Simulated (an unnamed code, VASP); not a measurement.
One calculation of C6F, two programs

Contents of INCAR:

```
  ALGO = Normal
  DIPOL = 0.5 0.5 0.313
  EDIFF = 1E-7
  ENCUT = 520
  GGA = PE
  IDIPOL = 3
  ISIF = 2
  ISMEAR = 0
  LASPH = T
  LCHARG = F
  LDIPOL = T
  LREAL = F
  LWAVE = F
  NBANDS = 44
  NELM = 60
  PREC = Accurate
  SIGMA = 0.1
```

KPOINTS

```
k-points
0
Gamma
  6 3 1
```

File POSCAR:

```
C6F
1.0
    4.9326910638      0.0000000000      0.0000000000
   -1.2331727660      8.7858796652      0.0000000000
    0.0000000000      0.0000000000     22.7907133601
C F
12 2
Direct
    0.0197005045      0.0788020181      0.1755100833
    0.5197005045      0.0788020181      0.1755100833
    0.2746256306      0.0985025226      0.2058124649
    0.7746256306      0.0985025226      0.2058124649
    0.2844758829      0.1379035317      0.2664172282
    0.7844758829      0.1379035317      0.2664172282
    0.0392967129      0.1571967721      0.2959398811
    0.5392967129      0.1571967721      0.2959398811
    0.0496770087      0.1987214849      0.3592739166
    0.5496770087      0.1987214849      0.3592739166
    0.3040736953      0.2163110607      0.3857147085
    0.8040736953      0.2163110607      0.3857147085
    0.3040736953      0.1161081832      0.4997962626
    0.3040736953      0.3165139382      0.4997962626
```

Input for the unnamed code:

```yaml
crystal:
  lattice:
    - [4.9326910638, 0.0, 0.0]
    - [-1.233172766, 8.7858796651, 0.0]
    - [0.0, 0.0, 22.7907133841]
  atoms:
    - { symbol: C, position: [0.0197005045, 0.0788020181, 0.1755100831] }
    - { symbol: C, position: [0.5197005045, 0.0788020181, 0.1755100831] }
    - { symbol: C, position: [0.2746256306, 0.0985025226, 0.2058124647] }
    - { symbol: C, position: [0.7746256306, 0.0985025226, 0.2058124647] }
    - { symbol: C, position: [0.2844758829, 0.1379035317, 0.2664172279] }
    - { symbol: C, position: [0.7844758829, 0.1379035317, 0.2664172279] }
    - { symbol: C, position: [0.0392967069, 0.1571967486, 0.2959398808] }
    - { symbol: C, position: [0.5392967069, 0.1571967486, 0.2959398808] }
    - { symbol: C, position: [0.0496769807, 0.1987213712, 0.3592739175] }
    - { symbol: C, position: [0.5496769807, 0.1987213712, 0.3592739175] }
    - { symbol: C, position: [0.3040736564, 0.2163109051, 0.3857147091] }
    - { symbol: C, position: [0.8040736564, 0.2163109051, 0.3857147091] }
    - { symbol: F, position: [0.3040736564, 0.1161080277, 0.4997962632] }
    - { symbol: F, position: [0.3040736564, 0.3165137826, 0.4997962632] }
basis:
  ecutwfc: 420
kpoints:
  mp_grid: { grid: [6, 3, 1] }
hamiltonian:
  xc: pbe
  pseudopotentials: { kind: paw, paw: { folder: soft_1 } }
scf:
  occupations: { method: gaussian, width: 0.1 }
output:
  forces: true
  eigenvalues: true
efield:
  axis: 3
  dipole_correction: true
  ramp_width: 0.04
```

Alike in both runs: task single point; functional PBE; k mesh 6 × 3 × 1; occupations gaussian, width 0.1 eV; no spin polarisation.

|  | VASP | unnamed code |
| --- | --- | --- |
| version | VASP 6.6.1 | unnamed code |
| potentials or method | VASP PAW PBE potentials, release 64 (C, F) | scalar-relativistic, plane waves, PAW |
| plane-wave cutoff (eV) | 520 | 420 |
| valence electrons in the cell | 62 | 62 |

```tsv
	VASP	unnamed code	unnamed code less VASP
gap on the k mesh at the Fermi level (eV)	0.07	0.07	0.000
least direct gap on the mesh (eV)	0.07	0.07	-0.001
rms of the force components (eV/Å)	0.916	0.927	+0.0110
```

Atom by atom the forces differ by 0.019 eV/Å (rms over components). The functional is the same, so the differences come from potentials, cutoffs and numerics.

Cost of the runs:

|  | unnamed code | VASP |
| --- | --- | --- |
| wall time | 135 s | not given |
| run on | 1 thread | 1 core |
| processor | Arm Neoverse N1 | Intel Xeon 8259CL |
| launch command | `dft run input.yaml --threads 1 --pin off --max-ram 3072MiB --backend cpu --events-out ev --progress --plain --runs-dir out` | `mpirun -np 1 vasp_std > vasp.out` |

Each time is that of a single run on a host shared with other jobs, which can slow it. A time includes anything else that the run computed. The unnamed code was a development build.
